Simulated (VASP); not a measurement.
# AlNi (Pm-3m) in VASP: further runs

Runs on AlNi. Level: PBEsol. Tasks: single point.

Everything below comes from runs of VASP 6.6.1. Logs are shortened: lines on timing, memory, paths and dates and some standing lists are left out, and cuts for length are marked.

## (1) The cell of the first run

Symmetry: Pm-3m, No. 221, cubic system. Conventional cell: a = 2.860 Å, b = 2.860 Å, c = 2.860 Å, α = 90.00°, β = 90.00°, γ = 90.00°. Within 3.3 Å of Ni (site symmetry m-3m) lie 8 Al at 2.48 Å and 6 Ni at 2.86 Å. Al (site symmetry m-3m) has 8 Ni at 2.48 Å and 6 Al at 2.86 Å within 3.3 Å.

## (2) Single point, PBEsol

Input file INCAR:

```
  PREC = Accurate
  ENCUT = 600
  EDIFF = 1E-6
  ISMEAR = 0
  SIGMA = 0.1
  LREAL = False
  LASPH = True
  NELM = 120
  ALGO = Normal
  ISIF = 2
  LWAVE = False
  LCHARG = True
  GGA = PS
  LELF = True
  LVHAR = True
  NBANDS = 14
  GGA_COMPAT = False
```

Input file KPOINTS:

```
Automatic mesh
0
Gamma
  6 6 6
```

Input file POSCAR:

```
AlNi
1.0
    2.8600000000      0.0000000000      0.0000000000
    0.0000000000      2.8600000000      0.0000000000
    0.0000000000      0.0000000000      2.8600000000
Ni Al
1 1
Direct
    0.0000000000      0.0000000000      0.0000000000
    0.5000000000      0.5000000000      0.5000000000
```

Potentials or basis: VASP PAW PBE potentials, release 64 (Ni, Al).

Started as:

```
> cat potpaw_PBE.64/Ni/POTCAR potpaw_PBE.64/Al/POTCAR > POTCAR
> mpirun -np 1 vasp_std > vasp.out
```

OUTCAR:

```text
PREC = Accurate
   ENCUT = 600
   EDIFF = 1E-6
   ISMEAR = 0
   LREAL = False
   LASPH = True
   NELM = 120
   ISIF = 2
   GGA = PS

 ion  position               nearest neighbor table
   1  0.000  0.000  0.000-   2 2.48   2 2.48   2 2.48   2 2.48   2 2.48   2 2.48   2 2.48   2 2.48

   2  0.500  0.500  0.500-   1 2.48   1 2.48   1 2.48   1 2.48   1 2.48   1 2.48   1 2.48   1 2.48

  LATTYP: Found a simple cubic cell.
 ALAT       =     2.8600000000

  Lattice vectors:

 A1 = (   2.8600000000,   0.0000000000,   0.0000000000)
 A2 = (   0.0000000000,   2.8600000000,   0.0000000000)
 A3 = (   0.0000000000,   0.0000000000,   2.8600000000)

Analysis of symmetry for initial positions (statically):
=====================================================================
 Subroutine PRICEL returns:
 Original cell was already a primitive cell.

 Routine SETGRP: Setting up the symmetry group for a
 simple cubic supercell.

 Subroutine GETGRP returns: Found 48 space group operations
 (whereof 48 operations were pure point group operations)
 out of a pool of 48 trial point group operations.

The static configuration has the point symmetry O_h .

Analysis of symmetry for dynamics (positions and initial velocities):
=====================================================================
 Subroutine PRICEL returns:
 Original cell was already a primitive cell.

 Routine SETGRP: Setting up the symmetry group for a
 simple cubic supercell.

 Subroutine GETGRP returns: Found 48 space group operations
 (whereof 48 operations were pure point group operations)
 out of a pool of 48 trial point group operations.

The dynamic configuration has the point symmetry O_h .

 Subroutine INISYM returns: Found 48 space group operations
 (whereof 48 operations are pure point group operations),
 and found     1 'primitive' translations

----------------------------------------------------------------------------------------

                                     Primitive cell

  volume of cell :      23.3937

  direct lattice vectors                    reciprocal lattice vectors
     2.860000000  0.000000000  0.000000000     0.349650350  0.000000000  0.000000000
     0.000000000  2.860000000  0.000000000     0.000000000  0.349650350  0.000000000
     0.000000000  0.000000000  2.860000000     0.000000000  0.000000000  0.349650350

  length of vectors
     2.860000000  2.860000000  2.860000000     0.349650350  0.349650350  0.349650350

  position of ions in fractional coordinates (direct lattice)
     0.000000000  0.000000000  0.000000000
     0.500000000  0.500000000  0.500000000

  ion indices of the primitive-cell ions
   primitive index   ion index
                 1           1
                 2           2

----------------------------------------------------------------------------------------

 KPOINTS: Automatic mesh

Automatic generation of k-mesh.
 Grid dimensions read from file:
 generate k-points for:    6    6    6

 Generating k-lattice:

  Cartesian coordinates                     Fractional coordinates (reciprocal lattice)
     0.058275058  0.000000000  0.000000000     0.166666667  0.000000000  0.000000000
     0.000000000  0.058275058  0.000000000     0.000000000  0.166666667  0.000000000
     0.000000000  0.000000000  0.058275058     0.000000000  0.000000000  0.166666667

  Length of vectors
     0.058275058  0.058275058  0.058275058

  Shift w.r.t. Gamma in fractional coordinates (k-lattice)
     0.000000000  0.000000000  0.000000000

 Subroutine IBZKPT returns following result:
 ===========================================

 Found     20 irreducible k-points:

 Following reciprocal coordinates:
            Coordinates               Weight
  0.000000  0.000000  0.000000      1.000000
  0.166667  0.000000  0.000000      6.000000
  0.333333  0.000000  0.000000      6.000000
  0.500000  0.000000  0.000000      3.000000
  0.166667  0.166667  0.000000     12.000000
  0.333333  0.166667  0.000000     24.000000
[... 12 lines left out ...]
  0.500000  0.500000  0.333333      6.000000
  0.500000  0.500000  0.500000      1.000000
   k-points           NKPTS =     20   k-points in BZ     NKDIM =     20   number of bands    NBANDS=     14
   number of dos      NEDOS =    301   number of ions     NIONS =      2
   total plane-waves  NPLWV =  13824
   dimension x,y,z NGX =    24 NGY =   24 NGZ =   24
   dimension x,y,z NGXF=    48 NGYF=   48 NGZF=   48
   ions per type =               1   1
   NGX,Y,Z   is equivalent  to a cutoff of  13.95, 13.95, 13.95 a.u.
   NGXF,Y,Z  is equivalent  to a cutoff of  27.90, 27.90, 27.90 a.u.
 SYSTEM =  unknown system
   PREC   = accura    normal or accurate (medium, high low for compatibility)
   ISTART =      0    job   : 0-new  1-cont  2-samecut
   ICHARG =      2    charge: 1-file 2-atom 10-const
   ISPIN  =      1    spin polarized calculation?
   LNONCOLLINEAR =      F non collinear calculations
   LSORBIT =      F    spin-orbit coupling
   LASPH  =      T    aspherical Exc in radial PAW
   ENCUT  =  600.0 eV  44.10 Ry    6.64 a.u.   5.71  5.71  5.71*2*pi/ulx,y,z
   NELM   =    120;   NELMIN=  2; NELMDL= -5     # of ELM steps
   EDIFF  = 0.1E-05   stopping-criterion for ELM
   LREAL  =      F    real-space projection
   EDIFFG = 0.1E-04   stopping-criterion for IOM
   NSW    =      0    number of steps for IOM
   IBRION =     -1    ionic relax: 0-MD 1-quasi-New 2-CG
   NFREE  =      0    steps in history (QN), initial steepest desc. (CG)
   ISIF   =      2    stress and relaxation
   ISYM   =      2    0-nonsym 1-usesym 2-fastsym
   POTIM  = 0.5000    time-step for ionic-motion
   TEBEG  =    0.0;   TEEND  =   0.0 temperature during run
   PSTRESS=    0.0 pullay stress
   NELECT =      13.0000    total number of electrons
   NUPDOWN=      -1.0000    fix difference up-down
   EMIN   =  10.00;   EMAX   =-10.00  energy-range for DOS
   EFERMI =   0.00;   METHOD = LEGACY
   ISMEAR =     0;   SIGMA  =   0.10  broadening in eV -4-tet -1-fermi 0-gaus
   EFERMI_NEDOS =   21; number of points for ismear=-14 and -15
   IALGO  =     38    algorithm
   IMIX   =      4    mixing-type and parameters
     AMIX     =   0.40;   BMIX     =  1.00
     AMIX_MAG =   1.60;   BMIX_MAG =  1.00
  volume/ion in A,a.u.               =      11.70        78.93
  Fermi-wavevector in a.u.,A,eV,Ry     =   1.345932  2.543443 24.647417  1.811534
  Thomas-Fermi vector in A             =   2.473805
   LORBIT       =      0    0 simple, 1 ext, 2 COOP (PROOUT), +10 PAW based schemes
   GGA     = PS    functional components
   LHFCALC =     F    Hartree Fock is set to
   AEXX    =    0.0000 exact exchange contribution
   IVDW    =     0    specifies the selected vdW correction
   LEPSILON=     F    determine dielectric tensor
   LRPA    =     F    only Hartree local field effects (RPA)
 non-spin polarized calculation
 Gauss-broadening in eV      SIGMA  =   0.10
  energy-cutoff  :      600.00
  volume of cell :       23.39
 maximum number of plane-waves:       804
 NGX is ok and might be reduce to    24

 number of electron      13.0000010 magnetization

 Free energy of the ion-electron system (eV)
  ---------------------------------------------------
  ext. energy  EPLUGINS =         0.00000000
  ---------------------------------------------------
  free energy    TOTEN  =       -11.55946992 eV

  energy without entropy =      -11.55241829  energy(sigma->0) =      -11.55594410

 E-fermi :  10.2384     XC(G=0): -12.2737

 val. band max:       10.2260987616   @ k =   0.3333   0.1667   0.0000
 cond. band min:      10.5324999926   @ k =   0.3333   0.1667   0.1667
 fundamental gap:      0.3064012310
 Fermi energy:        10.2383520245

 k-point     1 :       0.0000    0.0000    0.0000
  band No.  band energies     occupation
      1      -1.1030      2.00000
      2       6.8289      2.00000
      3       6.8289      2.00000
      4       8.5810      2.00000
      5       8.5810      2.00000
      6       8.5810      2.00000
      7      15.7801      0.00000
      8      15.7801      0.00000
      9      15.7801      0.00000
     10      18.4032      0.00000
     11      18.4032      0.00000
     12      24.3130      0.00000
     13      31.3468      0.00000
     14      31.3468      0.00000

 k-point     2 :       0.1667    0.0000    0.0000
  band No.  band energies     occupation
      1      -0.5859      2.00000
      2       6.7461      2.00000
      3       6.9453      2.00000
      4       8.3771      2.00000
      5       8.3771      2.00000
      6       8.6038      2.00000
      7      12.6417      0.00000
      8      16.4427      0.00000
      9      16.4427      0.00000
     10      18.4258      0.00000
     11      20.9709      0.00000
     12      26.2002      0.00000
     13      27.9353      0.00000
     14      27.9353      0.00000

 k-point     3 :       0.3333    0.0000    0.0000
  band No.  band energies     occupation
      1       0.9199      2.00000
      2       5.7093      2.00000
      3       7.1900      2.00000
      4       8.0183      2.00000
      5       8.0183      2.00000
      6       8.6496      2.00000
      7      10.0302      1.99676
      8      18.1901      0.00000
      9      18.1901      0.00000
     10      18.4816      0.00000
     11      22.9815      0.00000
     12      24.0832      0.00000
     13      24.0832      0.00000
     14      26.9703      0.00000
[... 256 lines left out ...]
 k-point    19 :       0.5000    0.5000    0.3333
  band No.  band energies     occupation
      1       5.6300      2.00000
      2       6.1475      2.00000
      3       6.1475      2.00000
      4       8.3880      2.00000
      5       9.1469      2.00000
      6      10.7057      0.00000
      7      10.7057      0.00000
      8      11.9330      0.00000
      9      13.3050      0.00000
     10      16.6767      0.00000
     11      16.9161      0.00000
     12      16.9161      0.00000
     13      19.9801      0.00000
     14      34.7513      0.00000

 k-point    20 :       0.5000    0.5000    0.5000
  band No.  band energies     occupation
      1       5.9717      2.00000
      2       5.9717      2.00000
      3       5.9717      2.00000
      4       9.1546      2.00000
      5       9.1546      2.00000
      6      12.1493      0.00000
      7      12.1493      0.00000
      8      12.1493      0.00000
      9      14.1176      0.00000
     10      14.7527      0.00000
     11      14.7527      0.00000
     12      14.7527      0.00000
     13      18.0221      0.00000
     14      37.8336      0.00000

------------------------ aborting loop because EDIFF is reached ----------------------------------------

  FORCE on cell =-STRESS in cart. coord.  units (eV):
  Direction    XX          YY          ZZ          XY          YZ          ZX
  --------------------------------------------------------------------------------------
  -------------------------------------------------------------------------------------
  Total        0.1133216      0.1133216      0.1133216      0.0000000     -0.0000000      0.0000000
  in kB        7.7611334      7.7611334      7.7611334      0.0000000     -0.0000000      0.0000000
  external PRESSURE =       7.7611334 kB  Pullay stress =       0.0000000 kB

 VOLUME and BASIS-vectors are now :
 -----------------------------------------------------------------------------
  energy-cutoff  :      600.00
  volume of cell :       23.39
      direct lattice vectors                 reciprocal lattice vectors
     2.860000000  0.000000000  0.000000000     0.349650350  0.000000000  0.000000000
     0.000000000  2.860000000  0.000000000     0.000000000  0.349650350  0.000000000
     0.000000000  0.000000000  2.860000000     0.000000000  0.000000000  0.349650350

 POSITION                                       TOTAL-FORCE (eV/Angst)
 -----------------------------------------------------------------------------------
      0.00000      0.00000      0.00000         0.000000      0.000000      0.000000
      1.43000      1.43000      1.43000         0.000000      0.000000      0.000000
 -----------------------------------------------------------------------------------
    total drift:                                0.000000      0.000000      0.000000

  FREE ENERGIE OF THE ION-ELECTRON SYSTEM (eV)
  ---------------------------------------------------
  free  energy   TOTEN  =       -11.5594699168 eV

  energy  without entropy=      -11.5524182892  energy(sigma->0) =      -11.55594410
```

It took 13 s on 1 thread of Intel Xeon (Emerald Rapids), shared host; peak memory 0.13 GiB.

What came out:

| Quantity | Value |
| --- | --- |
| Free energy | -11.5595 eV |
| Pressure | 0.8 GPa |
| Band gap on the k mesh | zero (an odd number of electrons rules out a gap without spin polarisation) |

Levels at points of the mesh, in eV from the Fermi level:
| k point | band 4 | band 5 | band 6 | band 7 | band 8 | band 9 | band 10 | band 11 |
| --- | --- | --- | --- | --- | --- | --- | --- | --- |
| (0.00, 0.00, 0.00) | -1.66 | -1.66 | -1.66 | 5.54 | 5.54 | 5.54 | 8.16 | 8.16 |
| (0.50, 0.00, 0.00) | -2.38 | -2.38 | -1.57 | -0.73 | 8.28 | 10.05 | 10.05 | 11.07 |
| (0.50, 0.50, 0.00) | -2.99 | -2.21 | -2.21 | -1.11 | 1.44 | 2.54 | 12.49 | 15.25 |
| (0.50, 0.50, 0.50) | -1.08 | -1.08 | 1.91 | 1.91 | 1.91 | 3.88 | 4.51 | 4.51 |

Caveat: the k points lie up to 0.37 Å⁻¹ apart, too coarse for converged energies and pressures of a metal; the PAW data sets were made with another functional, which shifts forces and pressure a little.

[end of part 1 of 2]

The gap in the log of VASP goes by the Fermi energy; the results here count the filled bands.